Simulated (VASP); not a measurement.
# WS2 (P6_3/mmc) in VASP: a series of runs, part 2 of 2

VASP 6.6.1. The steps go on from the part before.

### Step 5. Single point, PBE+D3(BJ)

This run uses another cell than the first one, of 18.02 Å³/atom, 0.976 times its volume.

Contents of INCAR:

```
ALGO = Normal
EDIFF = 1E-7
ENCUT = 520
GGA = PE
ISIF = 2
ISMEAR = 0
IVDW = 12
LASPH = T
LCHARG = F
LREAL = F
LWAVE = F
NBANDS = 35
NELM = 80
PREC = Accurate
SIGMA = 0.02
```

Contents of KPOINTS:

```
k-points
0
Gamma
  12 12 4
```

Contents of POSCAR:

```
WS2
1.0
    3.2172335747      0.0000000000      0.0000000000
   -1.6086167873      2.7862060056      0.0000000000
    0.0000000000      0.0000000000     12.0637239506
W S
2 4
Direct
    0.3333333333      0.6666666667      0.7500000000
    0.6666666667      0.3333333333      0.2500000000
    0.3333333333      0.6666666667      0.1213017347
    0.6666666667      0.3333333333      0.6213017347
    0.3333333333      0.6666666667      0.3786982653
    0.6666666667      0.3333333333      0.8786982653
```

Potentials or basis: VASP PAW PBE potentials, release 64 (W_sv, S).

On the command line:

```sh
> cat potpaw_PBE.64/W_sv/POTCAR potpaw_PBE.64/S/POTCAR > POTCAR
> mpirun -np 1 vasp_std > vasp.out
```

OUTCAR:

```text
EDIFF = 1E-7
   ENCUT = 520
   GGA = PE
   ISIF = 2
   ISMEAR = 0
   IVDW = 12
   LASPH = T
   LREAL = F
   NELM = 80
   PREC = Accurate
 IVDW          = 12

 ion  position               nearest neighbor table
   1  0.333  0.667  0.750-   4 2.42   6 2.42   4 2.42   6 2.42   4 2.42   6 2.42
   2  0.667  0.333  0.250-   3 2.42   5 2.42   3 2.42   5 2.42   3 2.42   5 2.42
   3  0.333  0.667  0.121-   2 2.42   2 2.42   2 2.42
   4  0.667  0.333  0.621-   1 2.42   1 2.42   1 2.42
   5  0.333  0.667  0.379-   2 2.42   2 2.42   2 2.42
   6  0.667  0.333  0.879-   1 2.42   1 2.42   1 2.42

  LATTYP: Found a hexagonal cell.
 ALAT       =     3.2172335747
 C/A-ratio  =     3.7497196490

  Lattice vectors:

 A1 = (   3.2172335747,   0.0000000000,   0.0000000000)
 A2 = (  -1.6086167873,   2.7862060056,   0.0000000000)
 A3 = (   0.0000000000,   0.0000000000,  12.0637239506)

Analysis of symmetry for initial positions (statically):
=====================================================================
 Subroutine PRICEL returns:
 Original cell was already a primitive cell.

 Routine SETGRP: Setting up the symmetry group for a
 hexagonal supercell.

 Subroutine GETGRP returns: Found 24 space group operations
 (whereof 12 operations were pure point group operations)
 out of a pool of 24 trial point group operations.

The static configuration has the point symmetry D_3d.
 The point group associated with its full space group is D_6h.

Analysis of symmetry for dynamics (positions and initial velocities):
=====================================================================
 Subroutine PRICEL returns:
 Original cell was already a primitive cell.

 Routine SETGRP: Setting up the symmetry group for a
 hexagonal supercell.

 Subroutine GETGRP returns: Found 24 space group operations
 (whereof 12 operations were pure point group operations)
 out of a pool of 24 trial point group operations.

The dynamic configuration has the point symmetry D_3d.
 The point group associated with its full space group is D_6h.

 Subroutine INISYM returns: Found 24 space group operations
 (whereof 12 operations are pure point group operations),
 and found     1 'primitive' translations

----------------------------------------------------------------------------------------

                                     Primitive cell

  volume of cell :     108.1377

  direct lattice vectors                    reciprocal lattice vectors
     3.217233575  0.000000000  0.000000000     0.310826049  0.179455503  0.000000000
    -1.608616787  2.786206006  0.000000000     0.000000000  0.358911006  0.000000000
     0.000000000  0.000000000 12.063723951     0.000000000  0.000000000  0.082893143

  length of vectors
     3.217233575  3.217233575 12.063723951     0.358911006  0.358911006  0.082893143

  position of ions in fractional coordinates (direct lattice)
     0.333333333  0.666666667  0.750000000
     0.666666667  0.333333333  0.250000000
     0.333333333  0.666666667  0.121301735
     0.666666667  0.333333333  0.621301735
     0.333333333  0.666666667  0.378698265
[... 35 lines left out ...]
 Found     57 irreducible k-points:

 Following reciprocal coordinates:
            Coordinates               Weight
  0.000000  0.000000  0.000000      1.000000
  0.083333  0.000000  0.000000      6.000000
  0.166667  0.000000  0.000000      6.000000
  0.250000  0.000000  0.000000      6.000000
  0.333333  0.000000  0.000000      6.000000
  0.416667  0.000000  0.000000      6.000000
[... 16 lines left out ...]
  0.250000  0.000000  0.250000     12.000000
  0.333333  0.000000  0.250000     12.000000
 [... further k-points ...]
   k-points           NKPTS =     57   k-points in BZ     NKDIM =     57   number of bands    NBANDS=     35
   number of dos      NEDOS =    301   number of ions     NIONS =      6
   total plane-waves  NPLWV =  51840
   dimension x,y,z NGX =    24 NGY =   24 NGZ =   90
   dimension x,y,z NGXF=    48 NGYF=   48 NGZF=  180
   ions per type =               2   4
   NGX,Y,Z   is equivalent  to a cutoff of  12.40, 12.40, 12.40 a.u.
   NGXF,Y,Z  is equivalent  to a cutoff of  24.80, 24.80, 24.81 a.u.
 SYSTEM =  unknown system
   PREC   = accura    normal or accurate (medium, high low for compatibility)
   ISTART =      0    job   : 0-new  1-cont  2-samecut
   ICHARG =      2    charge: 1-file 2-atom 10-const
   ISPIN  =      1    spin polarized calculation?
   LNONCOLLINEAR =      F non collinear calculations
   LSORBIT =      F    spin-orbit coupling
   LASPH  =      T    aspherical Exc in radial PAW
   ENCUT  =  520.0 eV  38.22 Ry    6.18 a.u.   5.98  5.98 22.43*2*pi/ulx,y,z
   NELM   =     80;   NELMIN=  2; NELMDL= -5     # of ELM steps
   EDIFF  = 0.1E-06   stopping-criterion for ELM
   LREAL  =      F    real-space projection
   EDIFFG = 0.1E-05   stopping-criterion for IOM
   NSW    =      0    number of steps for IOM
   IBRION =     -1    ionic relax: 0-MD 1-quasi-New 2-CG
   NFREE  =      0    steps in history (QN), initial steepest desc. (CG)
   ISIF   =      2    stress and relaxation
   ISYM   =      2    0-nonsym 1-usesym 2-fastsym
   POTIM  = 0.5000    time-step for ionic-motion
   TEBEG  =    0.0;   TEEND  =   0.0 temperature during run
   PSTRESS=    0.0 pullay stress
   NELECT =      52.0000    total number of electrons
   NUPDOWN=      -1.0000    fix difference up-down
   EMIN   =  10.00;   EMAX   =-10.00  energy-range for DOS
   EFERMI =   0.00;   METHOD = LEGACY
   ISMEAR =     0;   SIGMA  =   0.02  broadening in eV -4-tet -1-fermi 0-gaus
   EFERMI_NEDOS =   21; number of points for ismear=-14 and -15
   IALGO  =     38    algorithm
   IMIX   =      4    mixing-type and parameters
     AMIX     =   0.40;   BMIX     =  1.00
     AMIX_MAG =   1.60;   BMIX_MAG =  1.00
  volume/ion in A,a.u.               =      18.02       121.62
  Fermi-wavevector in a.u.,A,eV,Ry     =   1.282577  2.423720 22.381645  1.645004
  Thomas-Fermi vector in A             =   2.414881
   LORBIT       =      0    0 simple, 1 ext, 2 COOP (PROOUT), +10 PAW based schemes
   GGA     = PE    functional components
   LHFCALC =     F    Hartree Fock is set to
   AEXX    =    0.0000 exact exchange contribution
   IVDW    =    12    specifies the selected vdW correction
   LEPSILON=     F    determine dielectric tensor
   LRPA    =     F    only Hartree local field effects (RPA)
 non-spin polarized calculation
 Gauss-broadening in eV      SIGMA  =   0.02
  energy-cutoff  :      520.00
  volume of cell :      108.14
 maximum number of plane-waves:      2976
 NGX is ok and might be reduce to    24
   NGX = 11   NGY = 11   NGZ = 45

 number of electron      52.0000005 magnetization

 Free energy of the ion-electron system (eV)
  ---------------------------------------------------
  ext. energy  EPLUGINS =         0.00000000
  ---------------------------------------------------
  free energy    TOTEN  =       -47.20247015 eV

  energy without entropy =      -47.20247015  energy(sigma->0) =      -47.20247015

 E-fermi :   7.7362     XC(G=0): -10.9007

 val. band max:        7.4660928705   @ k =   0.0000   0.0000   0.0000
 cond. band min:       8.3190810197   @ k =   0.3333   0.3333   0.0000
 fundamental gap:      0.8529881492
 Fermi energy:         7.7362356056

 k-point     1 :       0.0000    0.0000    0.0000
  band No.  band energies     occupation
      1     -67.3939      2.00000
      2     -67.3939      2.00000
      3     -31.6047      2.00000
      4     -31.6046      2.00000
      5     -31.4948      2.00000
      6     -31.4948      2.00000
[... 901 lines left out ...]
     34      11.2019      0.00000
     35      12.9548      0.00000

 [... further k-points ...]

------------------------ aborting loop because EDIFF is reached ----------------------------------------

 Edisp (eV)   -2.52213

 E8    (eV) :    -1.0597

  FORCE on cell =-STRESS in cart. coord.  units (eV):
  Direction    XX          YY          ZZ          XY          YZ          ZX
  --------------------------------------------------------------------------------------
  -------------------------------------------------------------------------------------
  Total      -3.82412    -3.82412    -0.02409    -0.00000     0.00000     0.00000
  in kB     -56.65849   -56.65849    -0.35686    -0.00000     0.00000     0.00000
  external pressure =      -37.89 kB  Pullay stress =        0.00 kB

 VOLUME and BASIS-vectors are now :
 -----------------------------------------------------------------------------
  energy-cutoff  :      520.00
  volume of cell :      108.14
      direct lattice vectors                 reciprocal lattice vectors
     3.217233575  0.000000000  0.000000000     0.310826049  0.179455503  0.000000000
    -1.608616787  2.786206006  0.000000000     0.000000000  0.358911006  0.000000000
     0.000000000  0.000000000 12.063723951     0.000000000  0.000000000  0.082893143

 POSITION                                       TOTAL-FORCE (eV/Angst)
 -----------------------------------------------------------------------------------
     -0.00000      1.85747      9.04779         0.000000     -0.000000      0.000000
      1.60862      0.92874      3.01593        -0.000000     -0.000000      0.000000
     -0.00000      1.85747      1.46335        -0.000000     -0.000000     -0.002433
      1.60862      0.92874      7.49521        -0.000000      0.000000     -0.002433
     -0.00000      1.85747      4.56851        -0.000000     -0.000000      0.002433
      1.60862      0.92874     10.60037         0.000000      0.000000      0.002433
 -----------------------------------------------------------------------------------
    total drift:                               -0.000000      0.000000     -0.000000

  FREE ENERGIE OF THE ION-ELECTRON SYSTEM (eV)
  ---------------------------------------------------
  free  energy   TOTEN  =       -49.7245968746 eV

  energy  without entropy=      -49.7245968746  energy(sigma->0) =      -49.72459687
```

OSZICAR:

```text
N       E                     dE             d eps       ncg     rms          rms(c)
DAV:   1     0.508506610501E+03    0.50851E+03   -0.28558E+04  4422   0.149E+03
DAV:   2    -0.169419911500E+02   -0.52545E+03   -0.50771E+03  4600   0.406E+02
DAV:   3    -0.492341537564E+02   -0.32292E+02   -0.31770E+02  5011   0.959E+01
DAV:   4    -0.500319044398E+02   -0.79775E+00   -0.79328E+00  4856   0.154E+01
DAV:   5    -0.500476828081E+02   -0.15778E-01   -0.15768E-01  4813   0.235E+00    0.363E+01
DAV:   6    -0.475664518325E+02    0.24812E+01   -0.91498E+00  4488   0.200E+01    0.157E+01
DAV:   7    -0.473362851106E+02    0.23017E+00   -0.25584E+00  4274   0.851E+00    0.669E+00
DAV:   8    -0.472025753517E+02    0.13371E+00   -0.36846E-01  4523   0.417E+00    0.205E+00
DAV:   9    -0.472047805438E+02   -0.22052E-02   -0.45190E-02  4825   0.111E+00    0.105E+00
DAV:  10    -0.472029240974E+02    0.18564E-02   -0.22741E-02  4685   0.959E-01    0.383E-01
DAV:  11    -0.472024781307E+02    0.44597E-03   -0.42933E-03  4394   0.396E-01    0.196E-01
DAV:  12    -0.472024444497E+02    0.33681E-04   -0.17074E-04  4572   0.795E-02    0.725E-02
DAV:  13    -0.472024684719E+02   -0.24022E-04   -0.29711E-05  4770   0.309E-02    0.553E-02
DAV:  14    -0.472024704918E+02   -0.20199E-05   -0.22041E-05  4526   0.271E-02    0.295E-02
DAV:  15    -0.472024699306E+02    0.56115E-06   -0.32284E-06  4621   0.118E-02    0.136E-02
DAV:  16    -0.472024700694E+02   -0.13879E-06   -0.93484E-07  4352   0.376E-03    0.253E-03
DAV:  17    -0.472024701479E+02   -0.78473E-07   -0.83600E-08  2534   0.135E-03
   1 F= -.49724597E+02 E0= -.49724597E+02  d E =-.114329E-83
```

stdout:

```text
POSCAR found type information on POSCAR W S
 POSCAR found :  2 types and       6 ions
 scaLAPACK will be used
 LDA part: xc-table for (Slater+PW92), standard interpolation
 POSCAR, INCAR and KPOINTS ok, starting setup
 FFT: planning ... GRIDC
 FFT: planning ... GRID_SOFT
 FFT: planning ... GRID
 WAVECAR not read
 entering main loop
```

Run time: 2.4 min. Hardware: 1 thread of Intel Xeon 6975P-C (Granite Rapids), shared host; peak memory 0.32 GiB.

Results:

```yaml
Free_energy: -49.7246 eV
Pressure: -3.8 GPa
Band_gap_on_the_k_mesh: 0.85 eV, indirect (least direct gap 1.58 eV)
Dispersion_energy_per_atom: -0.420 eV
```

Forces in eV/Å, atoms in the order of the input:
```
W    0.000  0.000  0.000
W    0.000  0.000  0.000
S    0.000  0.000 -0.002
S    0.000  0.000 -0.002
S    0.000  0.000  0.002
S    0.000  0.000  0.002
```

Caveat: spin-orbit coupling is left out, which moves the levels of the heavy elements. PBE gaps usually lie below the measured ones, often by a third to a half.

### Step 6. Overview

```tsv
task	cell	cutoff (eV)	gap on the mesh (eV)	pressure (GPa)
single point	a = 3.173, b = 3.173, c = 12.711 Å, angles 90.0, 90.0, 120.0°, 6 atoms	520	1.14	-2.0
single point	a = 3.179, b = 3.179, c = 13.142 Å, angles 90.0, 90.0, 120.0°, 6 atoms	520	1.29	-2.5
relaxation of shape and atoms at fixed volume	relaxed from a = 3.063, b = 3.063, c = 11.327 Å, angles 90.0, 90.0, 120.0°, 6 atoms	600	0.39	11.8
single point	a = 3.217, b = 3.217, c = 12.064 Å, angles 90.0, 90.0, 120.0°, 6 atoms	520	0.85	-3.8
```

Alike in all rows: level PBE+D3(BJ); potentials or basis VASP PAW PBE potentials, release 64 (W_sv, S); no spin polarisation; k mesh 12 × 12 × 4; smearing gaussian 0.02 eV.

Caveats: spin-orbit coupling is left out, which moves the levels of the heavy elements.

Absolute energies hang on the potentials; compare differences alone.
